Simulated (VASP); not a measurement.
# PtF2 (Pnnm) in VASP: single point with PBE

Aim: the single point of PtF2 with PBE.

All numbers are computed with VASP 6.6.1; they aren't measurements. Logs are shortened: lines on timing, memory, paths and dates and some standing lists are left out, and cuts for length are marked.

### Step 1. The cell of the first run

The structure is orthorhombic, space group Pnnm (No. 58). Conventional cell: a = 4.719 Å, b = 4.918 Å, c = 3.790 Å, α = 90.00°, β = 90.00°, γ = 90.00°. Within 2.7 Å of Pt (site symmetry 2/m) lie 6 F at 2.06 to 2.32 Å. Within 2.7 Å of F (site symmetry m) lie 3 Pt at 2.06 to 2.32 Å and 1 F at 2.69 Å.

The cell was generated, and may not be a known phase.

### Step 2. Single point, PBE

INCAR

```
PREC = Accurate
ENCUT = 600
EDIFF = 1E-6
ISMEAR = 0
SIGMA = 0.15
LREAL = False
LASPH = True
NELM = 120
ALGO = Normal
ISIF = 2
LWAVE = False
LCHARG = True
GGA = PE
LELF = True
LVHAR = True
NBANDS = 33
GGA_COMPAT = False
```

KPOINTS

```
regular mesh
0
Gamma
  3 3 4
```

POSCAR

```
PtF2
1.0
    4.7191887242      0.0000000000      0.0000000000
    0.0000000000      4.9183233246      0.0000000000
    0.0000000000      0.0000000000      3.7901253943
Pt F
2 4
Direct
    0.0000000000      0.0000000000      0.0000000000
    0.5000000000      0.5000000000      0.5000000000
    0.3004112003      0.3043359989      0.0000000000
    0.1995887997      0.8043359989      0.5000000000
    0.6995887997      0.6956640011      0.0000000000
    0.8004112003      0.1956640011      0.5000000000
```

Potentials or basis: VASP PAW PBE potentials, release 64 (Pt, F).

Started as:

```sh
cat potpaw_PBE.64/Pt/POTCAR potpaw_PBE.64/F/POTCAR > POTCAR
mpirun -np 1 vasp_std > vasp.out
```

OUTCAR:

```text
PREC = Accurate
   ENCUT = 600
   EDIFF = 1E-6
   ISMEAR = 0
   LREAL = False
   LASPH = True
   NELM = 120
   ISIF = 2
   GGA = PE

 ion  position               nearest neighbor table
   1  0.000  0.000  0.000-   3 2.06   5 2.06   4 2.32   6 2.32   4 2.32   6 2.32
   2  0.500  0.500  0.500-   4 2.06   6 2.06   5 2.32   3 2.32   3 2.32   5 2.32
   3  0.300  0.304  0.000-   1 2.06   2 2.32   2 2.32
   4  0.200  0.804  0.500-   2 2.06   1 2.32   1 2.32
   5  0.700  0.696  0.000-   1 2.06   2 2.32   2 2.32
   6  0.800  0.196  0.500-   2 2.06   1 2.32   1 2.32

  LATTYP: Found a simple orthorhombic cell.
 ALAT       =     3.7901253943
 B/A-ratio  =     1.2451273331
 C/A-ratio  =     1.2976677057

  Lattice vectors:

 A1 = (   0.0000000000,   0.0000000000,   3.7901253943)
 A2 = (   4.7191887242,   0.0000000000,   0.0000000000)
 A3 = (   0.0000000000,   4.9183233246,   0.0000000000)

Analysis of symmetry for initial positions (statically):
=====================================================================
 Subroutine PRICEL returns:
 Original cell was already a primitive cell.

 Routine SETGRP: Setting up the symmetry group for a
 simple orthorhombic supercell.

 Subroutine GETGRP returns: Found  8 space group operations
 (whereof  4 operations were pure point group operations)
 out of a pool of  8 trial point group operations.

The static configuration has the point symmetry C_2h.
 The point group associated with its full space group is D_2h.

Analysis of symmetry for dynamics (positions and initial velocities):
=====================================================================
 Subroutine PRICEL returns:
 Original cell was already a primitive cell.

 Routine SETGRP: Setting up the symmetry group for a
 simple orthorhombic supercell.

 Subroutine GETGRP returns: Found  8 space group operations
 (whereof  4 operations were pure point group operations)
 out of a pool of  8 trial point group operations.

The dynamic configuration has the point symmetry C_2h.
 The point group associated with its full space group is D_2h.

 Subroutine INISYM returns: Found  8 space group operations
 (whereof  4 operations are pure point group operations),
 and found     1 'primitive' translations

----------------------------------------------------------------------------------------

                                     Primitive cell

  volume of cell :      87.9707

  direct lattice vectors                    reciprocal lattice vectors
     4.719188724  0.000000000  0.000000000     0.211900828  0.000000000  0.000000000
     0.000000000  4.918323325  0.000000000     0.000000000  0.203321322  0.000000000
     0.000000000  0.000000000  3.790125394     0.000000000  0.000000000  0.263843513

  length of vectors
     4.719188724  4.918323325  3.790125394     0.211900828  0.203321322  0.263843513

  position of ions in fractional coordinates (direct lattice)
     0.000000000  0.000000000  0.000000000
     0.500000000  0.500000000  0.500000000
     0.300411200  0.304335999  0.000000000
     0.199588800  0.804335999  0.500000000
     0.699588800  0.695664001  0.000000000
     0.800411200  0.195664001  0.500000000

  ion indices of the primitive-cell ions
   primitive index   ion index
                 1           1
                 2           2
                 3           3
                 4           4
                 5           5
                 6           6

----------------------------------------------------------------------------------------

 KPOINTS: regular mesh

Automatic generation of k-mesh.
 Grid dimensions read from file:
 generate k-points for:    3    3    4

 Generating k-lattice:

  Cartesian coordinates                     Fractional coordinates (reciprocal lattice)
     0.070633609  0.000000000  0.000000000     0.333333333  0.000000000  0.000000000
     0.000000000  0.067773774  0.000000000     0.000000000  0.333333333  0.000000000
     0.000000000  0.000000000  0.065960878     0.000000000  0.000000000  0.250000000

  Length of vectors
     0.070633609  0.067773774  0.065960878

  Shift w.r.t. Gamma in fractional coordinates (k-lattice)
     0.000000000  0.000000000  0.000000000

 Subroutine IBZKPT returns following result:
 ===========================================

 Found     12 irreducible k-points:

 Following reciprocal coordinates:
            Coordinates               Weight
  0.000000  0.000000  0.000000      1.000000
  0.333333  0.000000  0.000000      2.000000
  0.000000  0.333333  0.000000      2.000000
  0.333333  0.333333  0.000000      4.000000
  0.000000  0.000000  0.250000      2.000000
  0.333333  0.000000  0.250000      4.000000
  0.000000  0.333333  0.250000      4.000000
  0.333333  0.333333  0.250000      8.000000
  0.000000  0.000000  0.500000      1.000000
  0.333333  0.000000  0.500000      2.000000
  0.000000  0.333333  0.500000      2.000000
  0.333333  0.333333  0.500000      4.000000
   k-points           NKPTS =     12   k-points in BZ     NKDIM =     12   number of bands    NBANDS=     33
   number of dos      NEDOS =    301   number of ions     NIONS =      6
   total plane-waves  NPLWV =  48000
   dimension x,y,z NGX =    40 NGY =   40 NGZ =   30
   dimension x,y,z NGXF=    80 NGYF=   80 NGZF=   60
   ions per type =               2   4
   NGX,Y,Z   is equivalent  to a cutoff of  14.09, 13.52, 13.16 a.u.
   NGXF,Y,Z  is equivalent  to a cutoff of  28.18, 27.04, 26.32 a.u.
 SYSTEM =  unknown system
   PREC   = accura    normal or accurate (medium, high low for compatibility)
   ISTART =      0    job   : 0-new  1-cont  2-samecut
   ICHARG =      2    charge: 1-file 2-atom 10-const
   ISPIN  =      1    spin polarized calculation?
   LNONCOLLINEAR =      F non collinear calculations
   LSORBIT =      F    spin-orbit coupling
   LASPH  =      T    aspherical Exc in radial PAW
   ENCUT  =  600.0 eV  44.10 Ry    6.64 a.u.   9.43  9.82  7.57*2*pi/ulx,y,z
   NELM   =    120;   NELMIN=  2; NELMDL= -5     # of ELM steps
   EDIFF  = 0.1E-05   stopping-criterion for ELM
   LREAL  =      F    real-space projection
   EDIFFG = 0.1E-04   stopping-criterion for IOM
   NSW    =      0    number of steps for IOM
   IBRION =     -1    ionic relax: 0-MD 1-quasi-New 2-CG
   NFREE  =      0    steps in history (QN), initial steepest desc. (CG)
   ISIF   =      2    stress and relaxation
   ISYM   =      2    0-nonsym 1-usesym 2-fastsym
   POTIM  = 0.5000    time-step for ionic-motion
   TEBEG  =    0.0;   TEEND  =   0.0 temperature during run
   PSTRESS=    0.0 pullay stress
   NELECT =      48.0000    total number of electrons
   NUPDOWN=      -1.0000    fix difference up-down
   EMIN   =  10.00;   EMAX   =-10.00  energy-range for DOS
   EFERMI =   0.00;   METHOD = LEGACY
   ISMEAR =     0;   SIGMA  =   0.15  broadening in eV -4-tet -1-fermi 0-gaus
   EFERMI_NEDOS =   21; number of points for ismear=-14 and -15
   IALGO  =     38    algorithm
   IMIX   =      4    mixing-type and parameters
     AMIX     =   0.40;   BMIX     =  1.00
     AMIX_MAG =   1.60;   BMIX_MAG =  1.00
  volume/ion in A,a.u.               =      14.66        98.94
  Fermi-wavevector in a.u.,A,eV,Ry     =   1.337753  2.527986 24.348754  1.789583
  Thomas-Fermi vector in A             =   2.466277
   LORBIT       =      0    0 simple, 1 ext, 2 COOP (PROOUT), +10 PAW based schemes
   GGA     = PE    functional components
   LHFCALC =     F    Hartree Fock is set to
   AEXX    =    0.0000 exact exchange contribution
   IVDW    =     0    specifies the selected vdW correction
   LEPSILON=     F    determine dielectric tensor
   LRPA    =     F    only Hartree local field effects (RPA)
 non-spin polarized calculation
 Gauss-broadening in eV      SIGMA  =   0.15
  energy-cutoff  :      600.00
  volume of cell :       87.97
 maximum number of plane-waves:      2963
 NGX is ok and might be reduce to    40
   NGX = 19   NGY = 19   NGZ = 15

 number of electron      48.0000030 magnetization

 Free energy of the ion-electron system (eV)
  ---------------------------------------------------
  ext. energy  EPLUGINS =         0.00000000
  ---------------------------------------------------
  free energy    TOTEN  =       -23.24537123 eV

  energy without entropy =      -23.19450242  energy(sigma->0) =      -23.21993682

 E-fermi :   3.1464     XC(G=0): -10.0071

 val. band max:        3.1317438968   @ k =   0.3333   0.3333   0.2500
 cond. band min:       3.1907964358   @ k =   0.0000   0.0000   0.0000
 fundamental gap:      0.0590525390
 Fermi energy:         3.1463720678

 k-point     1 :       0.0000    0.0000    0.0000
  band No.  band energies     occupation
      1     -21.2185      2.00000
      2     -20.8718      2.00000
      3     -20.7048      2.00000
      4     -20.6705      2.00000
      5      -5.1778      2.00000
      6      -4.8200      2.00000
[... 25 lines left out ...]
     32      15.2936      0.00000
     33      15.4622      0.00000

 k-point     2 :       0.3333    0.0000    0.0000
  band No.  band energies     occupation
      1     -21.0887      2.00000
      2     -20.8520      2.00000
      3     -20.7914      2.00000
      4     -20.7450      2.00000
      5      -4.6216      2.00000
      6      -4.3724      2.00000
[... 25 lines left out ...]
     32      14.0535      0.00000
     33      15.7178      0.00000
[... 322 lines left out ...]
     32      14.0300      0.00000
     33      14.7059      0.00000

 k-point    12 :       0.3333    0.3333    0.5000
  band No.  band energies     occupation
      1     -20.9525      2.00000
      2     -20.8912      2.00000
      3     -20.8033      2.00000
      4     -20.7389      2.00000
      5      -4.6219      2.00000
      6      -4.3152      2.00000
[... 25 lines left out ...]
     32      11.9848      0.00000
     33      13.5376      0.00000

------------------------ aborting loop because EDIFF is reached ----------------------------------------

  FORCE on cell =-STRESS in cart. coord.  units (eV):
  Direction    XX          YY          ZZ          XY          YZ          ZX
  --------------------------------------------------------------------------------------
  -------------------------------------------------------------------------------------
  Total        0.1389678     -0.1140531     -0.1740247     -0.0000000      0.0000000      0.0000000
  in kB        2.5309678     -2.0772070     -3.1694474     -0.0000000      0.0000000      0.0000000
  external PRESSURE =      -0.9052289 kB  Pullay stress =       0.0000000 kB

 VOLUME and BASIS-vectors are now :
 -----------------------------------------------------------------------------
  energy-cutoff  :      600.00
  volume of cell :       87.97
      direct lattice vectors                 reciprocal lattice vectors
     4.719188724  0.000000000  0.000000000     0.211900828  0.000000000  0.000000000
     0.000000000  4.918323325  0.000000000     0.000000000  0.203321322  0.000000000
     0.000000000  0.000000000  3.790125394     0.000000000  0.000000000  0.263843513

 POSITION                                       TOTAL-FORCE (eV/Angst)
 -----------------------------------------------------------------------------------
      0.00000      0.00000      0.00000         0.000000      0.000000      0.000000
      2.35959      2.45916      1.89506         0.000000      0.000000      0.000000
      1.41770      1.49682      0.00000         0.066029      0.067645      0.000000
      0.94190      3.95598      1.89506        -0.066029      0.067645     -0.000000
      3.30149      3.42150      0.00000        -0.066029     -0.067645     -0.000000
      3.77729      0.96234      1.89506         0.066029     -0.067645      0.000000
 -----------------------------------------------------------------------------------
    total drift:                                0.000000     -0.000000      0.000000

  FREE ENERGIE OF THE ION-ELECTRON SYSTEM (eV)
  ---------------------------------------------------
  free  energy   TOTEN  =       -23.2453712250 eV

  energy  without entropy=      -23.1945024244  energy(sigma->0) =      -23.21993682
```

It used 42 s of CPU time on 1 thread of Intel Xeon 8481C (shared host).

Results:

| Quantity | Value |
| --- | --- |
| Free energy | -23.2454 eV |
| Pressure | -0.1 GPa |
| Largest force | 0.095 eV/Å |
| Band gap on the k mesh | zero (bands 24 and 25 overlap by 0.33 eV) |

Forces on the atoms (eV/Å):
```
Pt   0.000  0.000  0.000
Pt   0.000  0.000  0.000
F    0.066  0.068  0.000
F   -0.066  0.068  0.000
F   -0.066 -0.068  0.000
F    0.066 -0.068  0.000
```

Caveat: the k points lie up to 0.44 Å⁻¹ apart; spin-orbit coupling is left out, which moves the levels of the heavy elements.

The gap in the log of VASP goes by the Fermi energy; the results here count the filled bands.